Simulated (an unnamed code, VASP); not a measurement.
## Two plane-wave programs on WC

Contents of INCAR:

```
PREC = Accurate
ENCUT = 520
EDIFF = 1E-6
ISMEAR = 0
SIGMA = 0.15
LREAL = F
LASPH = T
NELM = 80
ALGO = Normal
ISIF = 2
LWAVE = F
LCHARG = T
GGA = PE
LELF = T
LVHAR = T
NBANDS = 16
```

Contents of KPOINTS:

```
Automatic mesh
0
Gamma
  24 24 22
```

The input POSCAR:

```
WC
1.0
    2.8049007849      0.0000000000      0.0000000000
   -1.4024503925      2.5303284738      0.0000000000
    0.0000000000      0.0000000000      2.8470758829
W C
1 1
Direct
    0.0000000000      0.0000000000      0.0000000000
    0.6666666667      0.3333333333      0.5000000000
```

Input for the unnamed code:

```yaml
crystal:
  lattice:
    - [2.8049007849, 0.0, 0.0]
    - [-1.4024503925, 2.5303284738, 0.0]
    - [0.0, 0.0, 2.8470758829]
  atoms:
    - { symbol: W, position: [0.0, 0.0, 0.0] }
    - { symbol: C, position: [0.6666666667, 0.3333333333, 0.5] }
basis:
  ecutwfc: 420
kpoints:
  mp_grid: { grid: [24, 24, 22] }
hamiltonian:
  xc: pbe
scf:
  occupations: { method: gaussian, width: 0.15 }
output:
  forces: true
  stress: true
  eigenvalues: true
```

Change from the starting cell: strain -0.0400 x Voigt [1, 0, 0, 0, 0, 0], atoms carried along.

Alike in both runs: task single point; functional PBE; k mesh 24 × 24 × 22; occupations gaussian, width 0.15 eV; no spin polarisation.

|  | VASP | unnamed code |
| --- | --- | --- |
| version | VASP 6.6.1 | unnamed code |
| potentials or method | VASP PAW PBE potentials, release 64 (W_sv, C) | scalar-relativistic, plane waves, PAW |
| plane-wave cutoff (eV) | 520 | 420 |
| valence electrons in the cell | 18 | 18 |

The unnamed code gave:

```
gap on the k mesh at the Fermi level (eV)                     : none
pressure (GPa)                                                : 16.8
traceless stress, the component that is largest in VASP (GPa) : 16.52
rms of the force components (eV/Å)                            : 0.135
```

Estimate VASP's values.

gap on the k mesh at the Fermi level (eV): none; pressure (GPa): 18.1; traceless stress, the component that is largest in VASP (GPa): 16.48; rms of the force components (eV/Å): 0.138.

Atom by atom the forces differ by 0.003 eV/Å (rms over components). A gap of «none» marks a metal or a gap that the smearing closes. The functional is the same, so the differences come from potentials, cutoffs and numerics.

Neither program's run includes spin-orbit coupling.

Run times:

- unnamed code: 48 s of wall time on 1 thread of an Arm Neoverse V1, started by `dft run input.yaml --threads 1 --pin off --max-ram 2560MiB --backend cpu --events-out ev --progress --plain --runs-dir out`.

Each time is that of a single run on a host shared with other jobs, which can slow it. A time includes anything else that the run computed. The unnamed code was a development build. These times show the scale of the cost.
